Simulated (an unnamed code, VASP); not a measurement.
# Os in VASP and in the unnamed code

File INCAR:

```
SYSTEM = Os
ALGO = Normal ; EDIFF = 1E-8
ENCUT = 520 ; GGA = PE
ISIF = 2 ; ISMEAR = -1
LASPH = .TRUE. ; LCHARG = .FALSE.
LEFG = .TRUE. ; LREAL = .FALSE.
LWAVE = .FALSE. ; NBANDS = 15
NELM = 60 ; PREC = Accurate
SIGMA = 0.05
```

The input KPOINTS:

```
k-points
0
G
  15 15 9
  0 0 0
```

POSCAR

```
Os
1.0
    2.7431834308      0.0000000000      0.0000000000
   -1.3715917155      2.3756665384      0.0000000000
    0.0000000000      0.0000000000      4.3340512682
Os
2
Direct
    0.3333333333      0.6666666667      0.2500000000
    0.6666666667      0.3333333333      0.7500000000
```

Input for the unnamed code:

```yaml
crystal:
  lattice:
    - [2.7431834308, 0.0, 0.0]
    - [-1.3715917155, 2.3756665384, 0.0]
    - [0.0, 0.0, 4.3340512682]
  atoms:
    - { symbol: Os, position: [0.3333333333, 0.6666666667, 0.25] }
    - { symbol: Os, position: [0.6666666667, 0.3333333333, 0.75] }
kpoints:
  mp_grid: { grid: [15, 15, 9] }
scf:
  occupations: { method: fermi_dirac, width: 0.05 }
hamiltonian:
  xc: pbe
  pseudopotentials: { kind: paw }
output:
  forces: true
  stress: true
  eigenvalues: true
  efg: { contact_densities: true }
  write_density: true
  write_potential: true
  elf: true
  volumetric_format: npy
```

Change from the starting cell: volume scaled by 1.01, PAW files.

Alike in both runs: task electric field gradients; functional PBE; k mesh 15 × 15 × 9; occupations fermi-dirac, width 0.05 eV; no spin polarisation.

|  | VASP | unnamed code |
| --- | --- | --- |
| version | VASP 6.6.1 | unnamed code |
| potentials or method | VASP PAW PBE potentials, release 64 (Os) | PAW with the unnamed code's default frozen-core files, scalar-relativistic |
| plane-wave cutoff (eV) | 520 | 420 |
| valence electrons in the cell | 16 | 32 |

|  | VASP | unnamed code | unnamed code less VASP |
| --- | --- | --- | --- |
| pressure (GPa) | 4.3 | 4.4 | +0.07 |
| traceless stress, the component that is largest in VASP (GPa) | 0.32 | 0.41 | +0.085 |
| size of Vzz on the site where it differs most (V/Å²) | 77.7 | 58.4 | -19.25 |

VASP's potentials hold 16 valence electrons a cell and the unnamed code's 32, so a difference there can come from the potentials and not from the codes.

Neither program's run includes spin-orbit coupling.

How long it took:

|  | VASP | unnamed code |
| --- | --- | --- |
| wall time | not given | 4.8 s |
| run on | 1 core | 1 thread |
| processor | Intel Xeon Platinum 8259CL (Skylake/Cascade Lake) | Arm Neoverse V2 |
| launch command | `mpirun -np 1 vasp_std > vasp.out` | `dft run input.yaml --threads 1 --pin off --max-ram 3072MiB --backend cpu --events-out ev --progress --plain --runs-dir out` |

Each time is that of a single run on a shared host, so it is rough. A time includes anything else that the run computed. The unnamed code was a development build.
